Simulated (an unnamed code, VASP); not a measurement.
BN: VASP beside the unnamed code

```
B N
1.0
     3.62600    0.00000    0.00000
     0.00000   -3.62600    0.00000
     0.00000    0.00000   -3.62600
B N
4 4
Direct
  0.00000 0.50000 0.50000
  0.50000 0.00000 0.50000
  0.50000 0.50000 0.00000
  0.00000 0.00000 0.00000
  0.75000 0.75000 0.80516
  0.25000 0.25000 0.75000
  0.25000 0.75000 0.25000
  0.75000 0.25000 0.25000
```

Alike in both runs: task single point; functional r2SCAN; k mesh 6 × 6 × 6; occupations gaussian, width 0.05 eV; no spin polarisation.

```csv
,VASP,unnamed code
version,VASP 6.6.1,unnamed code
potentials or method,"VASP PAW PBE potentials, release 64 (B_h, N_h)","scalar-relativistic, plane waves, PAW"
plane-wave cutoff (eV),1460,500
valence electrons in the cell,32,32
```

The unnamed code gave:

| Item | Value |
| --- | --- |
| gap on the k mesh at the Fermi level (eV) | 4.40 |
| least direct gap on the mesh (eV) | 4.40 |
| pressure (GPa) | -1.6 |
| traceless stress, the component that is largest in VASP (GPa) | -2.26 |
| rms of the force components (eV/Å) | 1.571 |

Question: Which values does VASP return?

Answer: gap on the k mesh at the Fermi level (eV): 4.39; least direct gap on the mesh (eV): 4.39; pressure (GPa): -2.1; traceless stress, the component that is largest in VASP (GPa): -2.25; rms of the force components (eV/Å): 1.572.

VASP's potentials were made for PBE, not for r2SCAN. Atom by atom the forces differ by 0.002 eV/Å (rms over components). With one functional, cell and mesh, what is left measures potentials, basis and numerics.

Time and hardware:

|  | VASP | unnamed code |
| --- | --- | --- |
| wall time | not given | 3.5 s |
| run on | 1 core | 2 threads |
| processor | Intel Xeon Platinum 8488C (Sapphire Rapids) | Intel Xeon 6975P-C (Granite Rapids) |
| launch command | `mpirun -np 1 vasp_std > vasp.out` | `dft run input.yaml --threads 2 --pin off --max-ram 5120MiB --backend cpu --events-out ev --progress --plain --runs-dir out` |

Each run was timed once on a host shared with other jobs, which can slow it. A time includes anything else that the run computed. The unnamed code was a development build. These times show the scale of the cost.
